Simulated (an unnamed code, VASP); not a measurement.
## Two plane-wave programs on Ga3As3CO

Contents of INCAR:

```
SYSTEM = Ga3As3CO
  PREC = Accurate
  ENCUT = 520
  EDIFF = 1E-6
  ISMEAR = 0
  SIGMA = 0.05
  LREAL = .FALSE.
  LASPH = .TRUE.
  NELM = 120
  ALGO = Normal
  ISIF = 2
  LWAVE = .FALSE.
  LCHARG = .TRUE.
  LDIPOL = .TRUE.
  IDIPOL = 3
  DIPOL = 0.5 0.5 0.320
  GGA = PE
  IVDW = 12
  LELF = .TRUE.
  LVHAR = .TRUE.
  LVACPOTAV = .TRUE.
  NBANDS = 57
  GGA_COMPAT = .FALSE.
  NELMDL = -8
```

KPOINTS

```
Automatic mesh
0
G
  7 5 1
  0 0 0
```

The input POSCAR:

```
Ga3As3CO
1.0
    4.0137031111      0.0000000000      0.0000000000
    0.0000000000      5.6762333751      0.0000000000
    0.0000000000      0.0000000000     23.3352699083
Ga As O C
3 3 1 1
Direct
    0.5000000000      0.5000000000      0.1714143447
    0.0000000000      0.0653835255      0.2680035048
    0.5000000000      0.4894639609      0.3228546357
    0.0000000000      0.2500000000      0.1714143447
    0.5000000000      0.8102208698      0.2504948966
    0.0000000000      0.2887573198      0.3593388866
    0.5000000000      0.6220906532      0.4836142866
    0.5000000000      0.6220906532      0.5328959107
```

Input for the unnamed code:

```yaml
crystal:
  lattice:
    - [4.0137031111, 0.0, 0.0]
    - [0.0, 5.6762333751, 0.0]
    - [0.0, 0.0, 23.3352699083]
  atoms:
    - { symbol: Ga, position: [0.5, 0.5, 0.1714143447] }
    - { symbol: As, position: [0.0, 0.25, 0.1714143447] }
    - { symbol: Ga, position: [0.0, 0.0653835255, 0.2680035048] }
    - { symbol: As, position: [0.5, 0.8102208698, 0.2504948966] }
    - { symbol: Ga, position: [0.5, 0.4894639609, 0.3228546357] }
    - { symbol: As, position: [0.0, 0.2887573198, 0.3593388866] }
    - { symbol: O, position: [0.5, 0.6220906532, 0.4836142866] }
    - { symbol: C, position: [0.5, 0.6220906532, 0.5328959107] }
basis:
  ecutwfc: 420
kpoints:
  mp_grid: { grid: [7, 5, 1] }
hamiltonian:
  xc: pbe
  pseudopotentials: { kind: paw, paw: { folder: soft_1 } }
  dispersion: d3bj
scf:
  occupations: { method: gaussian, width: 0.05 }
output:
  forces: true
  eigenvalues: true
efield:
  axis: 3
  dipole_correction: true
  ramp_width: 0.04
```

Alike in both runs: task single point; functional PBE; dispersion D3(BJ); k mesh 7 × 5 × 1; occupations gaussian, width 0.05 eV; no spin polarisation.

|  | VASP | unnamed code |
| --- | --- | --- |
| version | VASP 6.6.1 | unnamed code |
| potentials or method | VASP PAW PBE potentials, release 64 (Ga_d, As_d, O, C) | scalar-relativistic, plane waves, PAW |
| plane-wave cutoff (eV) | 520 | 420 |
| valence electrons in the cell | 94 | 94 |

|  | VASP | unnamed code | unnamed code less VASP |
| --- | --- | --- | --- |
| gap on the k mesh at the Fermi level (eV) | 0.41 | 0.41 | +0.003 |
| least direct gap on the mesh (eV) | 0.75 | 0.76 | +0.003 |
| rms of the force components (eV/Å) | 0.376 | 0.541 | +0.1644 |

Noted on VASP's run: the standard files for N, O and F lose accuracy on very short bonds.

How long it took:

|  | unnamed code | VASP |
| --- | --- | --- |
| wall time | 16 s | not given |
| run on | 2 threads | 1 core |
| processor | Intel Xeon Platinum 8488C (Sapphire Rapids) | Intel Xeon Platinum 8375C (Ice Lake) |
| launch command | `dft run input.yaml --threads 2 --pin off --max-ram 6144MiB --backend cpu --events-out ev --progress --plain --runs-dir out` | `mpirun -np 1 vasp_std > vasp.out` |

Each time is that of a single run on a host shared with other jobs, which can slow it. A run may also have computed things that aren't shown. The unnamed code was a development build.
